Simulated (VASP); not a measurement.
KF:

```xyz
2
Lattice="0.0000 2.9230 2.9230 2.9230 0.0000 2.9230 2.9230 2.9230 0.0000" Properties=species:S:1:pos:R:3 pbc="T T T"
K     0.0000    0.0000    0.0000
F     2.9230    2.9230    2.9230
```

```yaml
Program: VASP 6.6.1
Task: relaxation of cell and atoms
Functional: PBEsol
Potentials_or_basis: VASP PAW PBE potentials, release 64 (K_sv, F)
Cutoff: 600 eV
k_mesh: 8 × 8 × 8
Occupations: gaussian, width 0.02 eV
Spin: no spin polarisation
```

At the start: pressure -4.8 GPa; volume 24.97 Å³/atom.

Task: How do energy, volume and symmetry change on relaxing?

Result: Over 5 steps the energy falls by 126.0 meV/atom and the volume is 18.73 Å³/atom (-25.0 %); space group Fm-3m (No. 225, to 0.1 Å) before and after.

Step by step:
```tsv
step	energy change (eV)	largest force (eV/Å)	pressure (GPa)	volume (Å³)
1	0.0000	0.0000	-4.82	49.95
2	-0.1451	0.0000	-3.92	44.72
3	-0.2455	0.0000	-1.27	38.99
4	-0.2512	0.0000	0.52	36.87
5	-0.2520	0.0000	-0.04	37.46
```

Final structure:
```cif
data_structure
_symmetry_space_group_name_H-M 'P 1'
_symmetry_Int_Tables_number 1
_cell_length_a 3.7556
_cell_length_b 3.7556
_cell_length_c 3.7556
_cell_angle_alpha 60.000
_cell_angle_beta 60.000
_cell_angle_gamma 60.000
_cell_volume 37.46
loop_
_atom_site_label
_atom_site_type_symbol
_atom_site_fract_x
_atom_site_fract_y
_atom_site_fract_z
_atom_site_occupancy
K1 K 0.00000 0.00000 0.00000 1
F1 F 0.50000 0.50000 0.50000 1
```

Caveat: the volume moved by over 15 % at a fixed basis, so the end points are rough; the PAW data sets were made with another functional, which shifts forces and pressure a little.

The PBEsol cell relaxation behind this (2 atoms in its input) took 2.6 min (wall time) on one MPI rank of Intel Xeon Platinum 8259CL (Skylake/Cascade Lake). The command was `mpirun -np 1 vasp_std > vasp.out`. The host was shared with other jobs, which can slow a run.
